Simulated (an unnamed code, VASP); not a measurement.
# One calculation of ZnCu, two programs

File INCAR:

```
ALGO = Fast
EDIFF = 1E-6
ENCUT = 520
GGA = PE
ISIF = 2
ISMEAR = 0
LASPH = True
LCHARG = True
LELF = True
LREAL = False
LVHAR = True
LWAVE = False
NBANDS = 18
NELM = 100
PREC = Accurate
SIGMA = 0.1
```

File KPOINTS:

```
k-points
0
Gamma
  16 16 12
```

Contents of POSCAR:

```
ZnCu
1.0
    2.7538924571      0.0000000000      0.0000000000
    0.0000000000      2.7538924571      0.0000000000
   -0.1030224148      0.0000000000      3.4340804939
Zn Cu
1 1
Direct
    0.5000000000      0.5000000000      0.5000000000
    0.0000000000      0.0000000000      0.0000000000
```

Input for the unnamed code:

```yaml
crystal:
  lattice:
    - [2.7538924571, 0.0, 0.0]
    - [0.0, 2.7538924571, 0.0]
    - [-0.1030224148, 0.0, 3.4340804939]
  atoms:
    - { symbol: Zn, position: [0.5, 0.5, 0.5] }
    - { symbol: Cu, position: [0.0, 0.0, 0.0] }
basis:
  ecutwfc: 420
kpoints:
  mp_grid: { grid: [16, 16, 12] }
hamiltonian:
  xc: pbe
scf:
  occupations: { method: gaussian, width: 0.1 }
output:
  forces: true
  stress: true
  eigenvalues: true
```

Change from the starting cell: shear of c along a, cell held, atoms relaxed: -3.0 %.

Alike in both runs: task single point; functional PBE; k mesh 16 × 16 × 12; occupations gaussian, width 0.1 eV; no spin polarisation.

|  | VASP | unnamed code |
| --- | --- | --- |
| version | VASP 6.6.1 | unnamed code |
| potentials or method | VASP PAW PBE potentials, release 64 (Zn, Cu) | scalar-relativistic, plane waves, PAW |
| plane-wave cutoff (eV) | 520 | 420 |
| valence electrons in the cell | 23 | 31 |

VASP gave:

```
gap on the k mesh at the Fermi level (eV)                     : none
pressure (GPa)                                                : 0.9
traceless stress, the component that is largest in VASP (GPa) : 2.28
```

**Question.** Estimate the unnamed code's values.

**Answer.** gap on the k mesh at the Fermi level (eV): none; pressure (GPa): 0.1; traceless stress, the component that is largest in VASP (GPa): 2.26.

A gap of «none» marks a metal or a gap that the smearing closes. The functional is the same, so the differences come from potentials, cutoffs and numerics. VASP's potentials hold 23 valence electrons a cell and the unnamed code's 31, so a difference there can come from the potentials and not from the codes.
